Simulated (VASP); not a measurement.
Write the native input for VASP 6.6.1 that does the following.

- Task: single point
- Functional: LDA
- Potentials or basis: VASP PAW LDA potentials, release 64 (Si)
- Cutoff: 500 eV
- k mesh: 10 × 10 × 8
- Occupations: gaussian, width 0.02 eV
- Spin: no spin polarisation
- Dipole correction: no
- Further INCAR settings: ALGO = Normal; EDIFF = 1e-06; NBANDS = 16

The structure of Si lies in POSCAR:

```
Si
1.0
    3.8194131132      0.0000000000      0.0000000000
    0.0000000000      3.8194131132      0.0000000000
    0.0000000000      0.0000000000      5.4014658104
Si
4
Direct
    0.0000000000      0.0000000000      0.0000000000
    0.0000000000      0.5000000000      0.2500000000
    0.5000000000      0.5000000000      0.5000000000
    0.5000000000      1.0000000000      0.7500000000
```

These files were run (other wordings do the same):

INCAR

```
PREC = Accurate ; ENCUT = 500
EDIFF = 1E-6 ; ISMEAR = 0
SIGMA = 0.02 ; LREAL = F
LASPH = T ; NELM = 120
ALGO = Normal ; ISIF = 2
LWAVE = F ; LCHARG = F
NBANDS = 16 ; GGA_COMPAT = F
```

KPOINTS

```
regular mesh
0
Gamma
  10 10 8
```

Potentials or basis: VASP PAW LDA potentials, release 64 (Si).

Launch:

```bash
$ cat potpaw_LDA.64/Si/POTCAR > POTCAR
$ mpirun -np 1 vasp_std > vasp.out
```

It gave:

```yaml
Pressure: 0.1 GPa
Band_gap_on_the_k_mesh: 0.45 eV
```

It took 47 s on 1 thread of Intel(R) Xeon(R) Processor (Emerald Rapids), with other jobs on the host, peak memory 0.21 GiB.
